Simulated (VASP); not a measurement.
A run of VASP 6.6.1 is set up as follows.

The input POSCAR:

```
MoS2
1.0
    3.1044910087      0.0000000000      0.0000000000
   -1.5522455044      2.6885680794      0.0000000000
    0.0000000000      0.0000000000     11.7046699111
Mo S
2 4
Direct
    0.3333333333      0.6666666667      0.2500000000
    0.6666666667      0.3333333333      0.7500000000
    0.3333333333      0.6666666667      0.6185291871
    0.6666666667      0.3333333333      0.1185291871
    0.3333333333      0.6666666667      0.8814708129
    0.6666666667      0.3333333333      0.3814708129
```

Contents of INCAR.step1:

```
SYSTEM = MoS2
PREC     = Accurate       ! precision mode
ENCUT    = 600            ! plane-wave cutoff, eV
ISMEAR   = 0              ! smearing method
SIGMA    = 0.02           ! smearing width, eV
LREAL    = .False.        ! projectors in reciprocal space
LASPH    = .True.         ! aspherical terms in the spheres
NELM     = 60             ! most SCF steps
GGA      = PE             ! functional
ALGO     = Normal         ! electronic algorithm
EDIFF    = 1E-4           ! SCF threshold, eV
LWAVE    = .True.         ! write WAVECAR
LCHARG   = .False.        ! write CHGCAR
KPAR     = 4
```

INCAR.step2

```
SYSTEM = MoS2
PREC     = Accurate       ! precision mode
ENCUT    = 600            ! plane-wave cutoff, eV
EDIFF    = 1E-7           ! SCF threshold, eV
ISMEAR   = 0              ! smearing method
SIGMA    = 0.02           ! smearing width, eV
LREAL    = .False.        ! projectors in reciprocal space
LASPH    = .True.         ! aspherical terms in the spheres
NELM     = 60             ! most SCF steps
ALGO     = Normal         ! electronic algorithm
ISIF     = 4              ! what is computed and relaxed
LWAVE    = .False.        ! write WAVECAR
LCHARG   = .False.        ! write CHGCAR
METAGGA  = R2SCAN         ! meta-GGA
LMIXTAU  = .True.       
IVDW     = 12             ! dispersion correction
VDW_S6   = 1.0          
VDW_S8   = 0.78981345   
VDW_A1   = 0.49484001   
VDW_A2   = 5.73083694   
IBRION   = 2              ! ionic algorithm
NSW      = 50             ! ionic steps
EDIFFG   = -0.01          ! ionic threshold
ISTART   = 1            
KPAR     = 4
```

Contents of KPOINTS:

```
regular mesh
0
Gamma
  12 12 4
  0 0 0
```

Potentials or basis: VASP PAW PBE potentials, release 64 (Mo_sv, S).

The run is started by

```sh
$ cat potpaw_PBE.64/Mo_sv/POTCAR potpaw_PBE.64/S/POTCAR > POTCAR
$ cp INCAR.step1 INCAR
$ mpirun -np 4 vasp_std > vasp.out
$ cp INCAR.step2 INCAR
$ mpirun -np 4 vasp_std > vasp.out
```

(1) What does it give for the dispersion energy per atom?

(2) Estimate the band gap on the k mesh.

Answers

(1) -0.221 eV.

(2) 0.65 eV (least direct gap 1.87 eV).

Timing: the r2SCAN+D3(BJ) cell relaxation behind this (6 atoms in its input) took 32 min of wall time on 4 MPI ranks of virtual AMD Turin. The host was shared with other jobs, which can slow a run.
